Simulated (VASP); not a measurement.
# GaN (Fm-3m) in VASP: single point with r2SCAN

Aim: the single point of GaN with r2SCAN.

All numbers are computed with VASP 6.6.1; they aren't measurements. Logs are shortened: lines on timing, memory, paths and dates and some standing lists are left out, and cuts for length are marked.

## 1. The cell of the first run

Symmetry: Fm-3m, No. 225, cubic system. Conventional cell: a = 4.217 Å, b = 4.217 Å, c = 4.217 Å, α = 90.00°, β = 90.00°, γ = 90.00°. Within 2.8 Å of Ga (site symmetry m-3m) lie 6 N at 2.11 Å. Within 2.8 Å of N (site symmetry m-3m) lie 6 Ga at 2.11 Å.

## 2. Single point, r2SCAN

Input file POSCAR:

```
GaN
1.0
    0.0000000000      2.1085152362      2.1085152362
    2.1085152362      0.0000000000      2.1085152362
    2.1085152362      2.1085152362      0.0000000000
Ga N
1 1
Direct
    0.0000000000      0.0000000000      0.0000000000
    0.5000000000      0.5000000000      0.5000000000
```

Input file INCAR.step1:

```
ALGO = Normal
EDIFF = 1E-5
ENCUT = 1460
GGA = PE
GGA_COMPAT = False
ISMEAR = 0
LASPH = True
LCHARG = False
LREAL = False
LWAVE = True
NBANDS = 16
NELM = 120
PREC = Accurate
SIGMA = 0.01
```

Input file INCAR.step2:

```
ALGO = Normal
EDIFF = 1E-6
ENCUT = 1460
GGA_COMPAT = False
ISIF = 2
ISMEAR = 0
ISTART = 1
LASPH = True
LCHARG = False
LMIXTAU = True
LREAL = False
LWAVE = False
METAGGA = R2SCAN
NBANDS = 16
NELM = 120
PREC = Accurate
SIGMA = 0.01
```

Input file KPOINTS:

```
k-points
0
Gamma
  10 10 10
```

Potentials or basis: VASP PAW PBE potentials, release 64 (Ga_d, N_h).

Command:

```bash
> cat potpaw_PBE.64/Ga_d/POTCAR potpaw_PBE.64/N_h/POTCAR > POTCAR
> cp INCAR.step1 INCAR
> mpirun -np 1 vasp_std > vasp.out
> cp INCAR.step2 INCAR
> mpirun -np 1 vasp_std > vasp.out
```

OUTCAR:

```text
EDIFF = 1E-6
   ENCUT = 1460
   ISIF = 2
   ISMEAR = 0
   ISTART = 1
   LASPH = True
   LREAL = False
   METAGGA = R2SCAN
   NELM = 120
   PREC = Accurate

 ion  position               nearest neighbor table
   1  0.000  0.000  0.000-   2 2.11   2 2.11   2 2.11   2 2.11   2 2.11   2 2.11
   2  0.500  0.500  0.500-   1 2.11   1 2.11   1 2.11   1 2.11   1 2.11   1 2.11

  LATTYP: Found a face centered cubic cell.
 ALAT       =     4.2170304724

  Lattice vectors:

 A1 = (   0.0000000000,   2.1085152362,   2.1085152362)
 A2 = (   2.1085152362,   0.0000000000,   2.1085152362)
 A3 = (   2.1085152362,   2.1085152362,   0.0000000000)

Analysis of symmetry for initial positions (statically):
=====================================================================
 Subroutine PRICEL returns:
 Original cell was already a primitive cell.

 Routine SETGRP: Setting up the symmetry group for a
 face centered cubic supercell.

 Subroutine GETGRP returns: Found 48 space group operations
 (whereof 48 operations were pure point group operations)
 out of a pool of 48 trial point group operations.

The static configuration has the point symmetry O_h .

Analysis of symmetry for dynamics (positions and initial velocities):
=====================================================================
 Subroutine PRICEL returns:
 Original cell was already a primitive cell.

 Routine SETGRP: Setting up the symmetry group for a
 face centered cubic supercell.

 Subroutine GETGRP returns: Found 48 space group operations
 (whereof 48 operations were pure point group operations)
 out of a pool of 48 trial point group operations.

The dynamic configuration has the point symmetry O_h .

 Subroutine INISYM returns: Found 48 space group operations
 (whereof 48 operations are pure point group operations),
 and found     1 'primitive' translations

----------------------------------------------------------------------------------------

                                     Primitive cell

  volume of cell :      18.7482

  direct lattice vectors                    reciprocal lattice vectors
     0.000000000  2.108515236  2.108515236    -0.237133691  0.237133691  0.237133691
     2.108515236  0.000000000  2.108515236     0.237133691 -0.237133691  0.237133691
     2.108515236  2.108515236  0.000000000     0.237133691  0.237133691 -0.237133691

  length of vectors
     2.981890844  2.981890844  2.981890844     0.410727601  0.410727601  0.410727601

  position of ions in fractional coordinates (direct lattice)
     0.000000000  0.000000000  0.000000000
     0.500000000  0.500000000  0.500000000

  ion indices of the primitive-cell ions
   primitive index   ion index
                 1           1
                 2           2

----------------------------------------------------------------------------------------

 KPOINTS: k-points

Automatic generation of k-mesh.
 Grid dimensions read from file:
 generate k-points for:   10   10   10

 Generating k-lattice:

  Cartesian coordinates                     Fractional coordinates (reciprocal lattice)
    -0.023713369  0.023713369  0.023713369     0.100000000  0.000000000  0.000000000
     0.023713369 -0.023713369  0.023713369     0.000000000  0.100000000  0.000000000
     0.023713369  0.023713369 -0.023713369     0.000000000  0.000000000  0.100000000

  Length of vectors
     0.041072760  0.041072760  0.041072760

  Shift w.r.t. Gamma in fractional coordinates (k-lattice)
     0.000000000  0.000000000  0.000000000

 Subroutine IBZKPT returns following result:
 ===========================================

 Found     47 irreducible k-points:

 Following reciprocal coordinates:
            Coordinates               Weight
  0.000000  0.000000  0.000000      1.000000
  0.100000  0.000000  0.000000      8.000000
  0.200000  0.000000  0.000000      8.000000
  0.300000  0.000000  0.000000      8.000000
  0.400000  0.000000  0.000000      8.000000
  0.500000  0.000000  0.000000      4.000000
[... 16 lines left out ...]
  0.300000  0.300000  0.000000      6.000000
  0.400000  0.300000  0.000000     24.000000
 [... further k-points ...]
   k-points           NKPTS =     47   k-points in BZ     NKDIM =     47   number of bands    NBANDS=     16
   number of dos      NEDOS =    301   number of ions     NIONS =      2
   total plane-waves  NPLWV =  64000
   dimension x,y,z NGX =    40 NGY =   40 NGZ =   40
   dimension x,y,z NGXF=    80 NGYF=   80 NGZF=   80
   ions per type =               1   1
   NGX,Y,Z   is equivalent  to a cutoff of  22.30, 22.30, 22.30 a.u.
   NGXF,Y,Z  is equivalent  to a cutoff of  44.60, 44.60, 44.60 a.u.
 SYSTEM =  unknown system
   PREC   = accura    normal or accurate (medium, high low for compatibility)
   ISTART =      1    job   : 0-new  1-cont  2-samecut
   ICHARG =      0    charge: 1-file 2-atom 10-const
   ISPIN  =      1    spin polarized calculation?
   LNONCOLLINEAR =      F non collinear calculations
   LSORBIT =      F    spin-orbit coupling
   LASPH  =      T    aspherical Exc in radial PAW
   ENCUT  = 1460.0 eV 107.31 Ry   10.36 a.u.   9.29  9.29  9.29*2*pi/ulx,y,z
   NELM   =    120;   NELMIN=  2; NELMDL=  0     # of ELM steps
   EDIFF  = 0.1E-05   stopping-criterion for ELM
   LREAL  =      F    real-space projection
   EDIFFG = 0.1E-04   stopping-criterion for IOM
   NSW    =      0    number of steps for IOM
   IBRION =     -1    ionic relax: 0-MD 1-quasi-New 2-CG
   NFREE  =      0    steps in history (QN), initial steepest desc. (CG)
   ISIF   =      2    stress and relaxation
   ISYM   =      2    0-nonsym 1-usesym 2-fastsym
   POTIM  = 0.5000    time-step for ionic-motion
   TEBEG  =    0.0;   TEEND  =   0.0 temperature during run
   PSTRESS=    0.0 pullay stress
   NELECT =      18.0000    total number of electrons
   NUPDOWN=      -1.0000    fix difference up-down
   EMIN   =  10.00;   EMAX   =-10.00  energy-range for DOS
   EFERMI =   0.00;   METHOD = LEGACY
   ISMEAR =     0;   SIGMA  =   0.01  broadening in eV -4-tet -1-fermi 0-gaus
   EFERMI_NEDOS =   21; number of points for ismear=-14 and -15
   IALGO  =     38    algorithm
   IMIX   =      4    mixing-type and parameters
     AMIX     =   0.40;   BMIX     =  1.00
     AMIX_MAG =   1.60;   BMIX_MAG =  1.00
  volume/ion in A,a.u.               =       9.37        63.26
  Fermi-wavevector in a.u.,A,eV,Ry     =   1.615024  3.051952 35.488101  2.608302
  Thomas-Fermi vector in A             =   2.709838
   LORBIT       =      0    0 simple, 1 ext, 2 COOP (PROOUT), +10 PAW based schemes
   METAGGA = R2SCAN    functional components
   LHFCALC =     F    Hartree Fock is set to
   AEXX    =    0.0000 exact exchange contribution
   IVDW    =     0    specifies the selected vdW correction
   LEPSILON=     F    determine dielectric tensor
   LRPA    =     F    only Hartree local field effects (RPA)
 non-spin polarized calculation
 Gauss-broadening in eV      SIGMA  =   0.01
  energy-cutoff  :     1460.00
  volume of cell :       18.75
 maximum number of plane-waves:      2421
 NGX is ok and might be reduce to    40

 number of electron      18.0000000 magnetization

 Free energy of the ion-electron system (eV)
  ---------------------------------------------------
  ext. energy  EPLUGINS =         0.00000000
  ---------------------------------------------------
  free energy    TOTEN  =       -20.97965776 eV

  energy without entropy =      -20.97965776  energy(sigma->0) =      -20.97965776

 E-fermi :   8.1949     XC(G=0): -14.2091

 val. band max:        8.0788840952   @ k =  -0.2000   0.2000   0.0000
 cond. band min:       9.2591095040   @ k =   0.5000   0.5000   0.0000
 fundamental gap:      1.1802254088
 Fermi energy:         8.1949402443

 k-point     1 :       0.0000    0.0000    0.0000
  band No.  band energies     occupation
      1     -10.0287      2.00000
      2      -6.2776      2.00000
      3      -6.2776      2.00000
      4      -6.2776      2.00000
      5      -6.2079      2.00000
      6      -6.2079      2.00000
[... 8 lines left out ...]
     15      25.1327      0.00000
     16      25.1327      0.00000

 k-point     2 :       0.1000    0.0000    0.0000
  band No.  band energies     occupation
      1      -9.8315      2.00000
      2      -6.2854      2.00000
      3      -6.2704      2.00000
      4      -6.2704      2.00000
      5      -6.2198      2.00000
      6      -6.2198      2.00000
[... 8 lines left out ...]
     15      25.0157      0.00000
     16      25.0204      0.00000

 k-point     3 :       0.2000    0.0000    0.0000
  band No.  band energies     occupation
      1      -9.2613      2.00000
      2      -6.3122      2.00000
      3      -6.3122      2.00000
      4      -6.3070      2.00000
      5      -6.1897      2.00000
      6      -6.1897      2.00000
[... 8 lines left out ...]
     15      26.0345      0.00000
     16      26.0345      0.00000

 k-point     4 :       0.3000    0.0000    0.0000
  band No.  band energies     occupation
      1      -8.3992      2.00000
      2      -6.3871      2.00000
      3      -6.3871      2.00000
      4      -6.3403      2.00000
      5      -6.1279      2.00000
      6      -6.1279      2.00000
[... 8 lines left out ...]
     15      27.9230      0.00000
     16      27.9230      0.00000
[... 324 lines left out ...]
 k-point    22 :      -0.2000    0.2000    0.0000
  band No.  band energies     occupation
      1      -8.2775      2.00000
      2      -6.3868      2.00000
      3      -6.3672      2.00000
      4      -6.3137      2.00000
      5      -6.1704      2.00000
      6      -5.9252      2.00000
[... 8 lines left out ...]
     15      28.2000      0.00000
     16      30.2934      0.00000

 k-point    23 :       0.3000    0.3000    0.0000
  band No.  band energies     occupation
      1      -8.4964      2.00000
      2      -6.3929      2.00000
      3      -6.1354      2.00000
      4      -6.1105      2.00000
      5      -6.1105      2.00000
      6      -5.7667      2.00000
[... 8 lines left out ...]
     15      33.0600      0.00000
     16      35.0694      0.00000

 k-point    24 :       0.4000    0.3000    0.0000
  band No.  band energies     occupation
      1      -8.2960      2.00000
      2      -6.4064      2.00000
      3      -6.1664      2.00000
      4      -6.0972      2.00000
      5      -6.0491      2.00000
      6      -5.1441      2.00000
[... 8 lines left out ...]
     15      33.9819      0.00000
     16      35.6370      0.00000

 [... further k-points ...]

------------------------ aborting loop because EDIFF is reached ----------------------------------------

  FORCE on cell =-STRESS in cart. coord.  units (eV):
  Direction    XX          YY          ZZ          XY          YZ          ZX
  --------------------------------------------------------------------------------------
  -------------------------------------------------------------------------------------
  Total        0.1199638      0.1199638      0.1199638     -0.0000000     -0.0000000     -0.0000000
  in kB       10.2518130     10.2518130     10.2518130     -0.0000000     -0.0000000     -0.0000000
  external PRESSURE =      10.2518130 kB  Pullay stress =       0.0000000 kB

 VOLUME and BASIS-vectors are now :
 -----------------------------------------------------------------------------
  energy-cutoff  :     1460.00
  volume of cell :       18.75
      direct lattice vectors                 reciprocal lattice vectors
     0.000000000  2.108515236  2.108515236    -0.237133691  0.237133691  0.237133691
     2.108515236  0.000000000  2.108515236     0.237133691 -0.237133691  0.237133691
     2.108515236  2.108515236  0.000000000     0.237133691  0.237133691 -0.237133691

 POSITION                                       TOTAL-FORCE (eV/Angst)
 -----------------------------------------------------------------------------------
      0.00000      0.00000      0.00000        -0.000000      0.000000      0.000000
      2.10852      2.10852      2.10852         0.000000     -0.000000     -0.000000
 -----------------------------------------------------------------------------------
    total drift:                                0.000000     -0.000000     -0.000000

  FREE ENERGIE OF THE ION-ELECTRON SYSTEM (eV)
  ---------------------------------------------------
  free  energy   TOTEN  =       -20.9796577630 eV

  energy  without entropy=      -20.9796577630  energy(sigma->0) =      -20.97965776
```

Run time: 6.7 min. Hardware: 1 thread of AMD EPYC 7R43 (Zen 3), shared host; peak memory 0.28 GiB.

What came out:

* Free energy: -20.9797 eV
* Pressure: 1.0 GPa
* Band gap on the k mesh: 1.18 eV (least direct gap 3.41 eV)

Caveat: the structure was generated, so it needn't be the stable form of GaN; the PAW data sets were made with another functional, which shifts forces and pressure a little.
